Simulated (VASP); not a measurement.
Here is a VASP 6.6.1 calculation.

The input INCAR:

```
SYSTEM = GaCuSe2
  ALGO = Normal
  EDIFF = 1E-6
  ENCUT = 600
  GGA = PE
  GGA_COMPAT = .FALSE.
  ISIF = 2
  ISMEAR = 0
  LASPH = .TRUE.
  LCHARG = .TRUE.
  LELF = .TRUE.
  LREAL = .FALSE.
  LVHAR = .TRUE.
  LWAVE = .FALSE.
  NBANDS = 46
  NELM = 120
  PREC = Accurate
  SIGMA = 0.01
```

KPOINTS

```
k-points
0
G
  10 10 10
  0 0 0
```

File POSCAR:

```
GaCuSe2
1.0
   -2.8351400333      2.8351400333      5.6295640476
    2.8351400333     -2.8351400333      5.6295640476
    2.8351400333      2.8351400333     -5.6295640476
Ga Cu Se
2 2 4
Direct
    0.2500000000      0.7500000000      0.5000000000
    0.5000000000      0.5000000000      0.0000000000
    0.7500000000      0.2500000000      0.5000000000
    0.0000000000      0.0000000000      0.0000000000
    0.1187558625      0.1250000000      0.4937558625
    0.8750000000      0.3687558625      0.9937558625
    0.3750000000      0.8812441375      0.0062441375
    0.6312441375      0.6250000000      0.5062441375
```

Potentials or basis: VASP PAW PBE potentials, release 64 (Ga_d, Cu, Se).

Launch:

```bash
$ cat potpaw_PBE.64/Ga_d/POTCAR potpaw_PBE.64/Cu/POTCAR potpaw_PBE.64/Se/POTCAR > POTCAR
$ mpirun -np 1 vasp_std > vasp.out
```

Q: Predict the band gap on the k mesh.

A: 0.01 eV.

Q: Predict the pressure.

A: 0.2 GPa.

Q: Predict the largest force.

A: 0.014 eV/Å.

Forces on the atoms (eV/Å):
```
Ga   0.000  0.000  0.000
Ga   0.000  0.000  0.000
Cu   0.000  0.000  0.000
Cu   0.000  0.000  0.000
Se   0.000  0.014  0.000
Se   0.014  0.000  0.000
Se  -0.014  0.000  0.000
Se   0.000 -0.014  0.000
```

Caveat: semilocal functionals underestimate gaps, and a narrow one can read as zero.

The PBE single point behind this (8 atoms in its input) took 41 min of wall time on one MPI rank of Intel Xeon 8259CL. The host was shared with other jobs, which can slow a run.
